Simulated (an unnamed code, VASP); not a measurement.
This is a calculation of AgRh for the unnamed code.

The input input:

```
crystal:
  lattice:
    - [2.7959833597, 0.0, 0.0]
    - [-1.3979916799, 2.4213926181, 0.0]
    - [0.0, 0.0, 4.8404479744]
  atoms:
    - { symbol: Ag, position: [0.0, 0.0, 0.5] }
    - { symbol: Rh, position: [0.6666666667, 0.3333333333, 0.0] }
hamiltonian:
  xc: hse06
  pseudopotentials: { kind: paw }
kpoints:
  mp_grid: { grid: [6, 6, 4] }
scf:
  occupations: { method: fermi_dirac, width: 0.05 }
output:
  forces: true
  stress: true
  eigenvalues: true
```

Q: Translate it to VASP 6.6.1. Potentials there: VASP PAW PBE potentials, release 64 (Ag, Rh_pv).

A: As run (the cutoff follows the program's own potentials):

Contents of POSCAR:

```
AgRh
1.0
    2.7959833597      0.0000000000      0.0000000000
   -1.3979916799      2.4213926181      0.0000000000
    0.0000000000      0.0000000000      4.8404479744
Ag Rh
1 1
Direct
    0.0000000000      0.0000000000      0.5000000000
    0.6666666667      0.3333333333      0.0000000000
```

File INCAR.step1:

```
  PREC = Accurate
  ENCUT = 520
  EDIFF = 1E-5
  ISMEAR = -1
  SIGMA = 0.05
  LREAL = F
  LASPH = T
  NELM = 100
  ALGO = Normal
  ISIF = 2
  LWAVE = T
  NBANDS = 20
  GGA = PE
```

INCAR.step2

```
  PREC = Accurate
  ENCUT = 520
  EDIFF = 1E-6
  ISMEAR = -1
  SIGMA = 0.05
  LREAL = F
  LASPH = T
  NELM = 100
  ALGO = Normal
  ISIF = 2
  LWAVE = F
  LCHARG = T
  GGA = PE
  LHFCALC = T
  HFSCREEN = 0.2079
  PRECFOCK = Normal
  LELF = T
  LVHAR = T
  NBANDS = 20
  ISTART = 1
```

KPOINTS

```
Automatic mesh
0
Gamma
  6 6 4
```

Potentials or basis: VASP PAW PBE potentials, release 64 (Ag, Rh_pv).

Run with:

```bash
$ cat potpaw_PBE.64/Ag/POTCAR potpaw_PBE.64/Rh_pv/POTCAR > POTCAR
$ cp INCAR.step1 INCAR
$ mpirun -np 1 vasp_std > vasp.out
$ cp INCAR.step2 INCAR
$ mpirun -np 1 vasp_std > vasp.out
```

Both were run:

|  | VASP | unnamed code | unnamed code less VASP |
| --- | --- | --- | --- |
| gap on the k mesh at the Fermi level (eV) | none | none | - |
| pressure (GPa) | -8.7 | -8.9 | -0.20 |
| traceless stress, the component that is largest in VASP (GPa) | -0.77 | -0.72 | +0.050 |

A gap of «none» marks a metal or a gap that the smearing closes. VASP's potentials hold 26 valence electrons a cell and the unnamed code's 36, so a difference there can come from the potentials and not from the codes.

The k mesh is coarse, so the values compare programs but aren't converged.

How long it took:

- unnamed code: 55 s of wall time on 1 NVIDIA H100 GPU, with 2 threads of an AMD EPYC 7R13 (Zen 3).

Each time is that of a single run on a shared host, so it is rough. A time includes anything else that the run computed. The unnamed code was a development build.
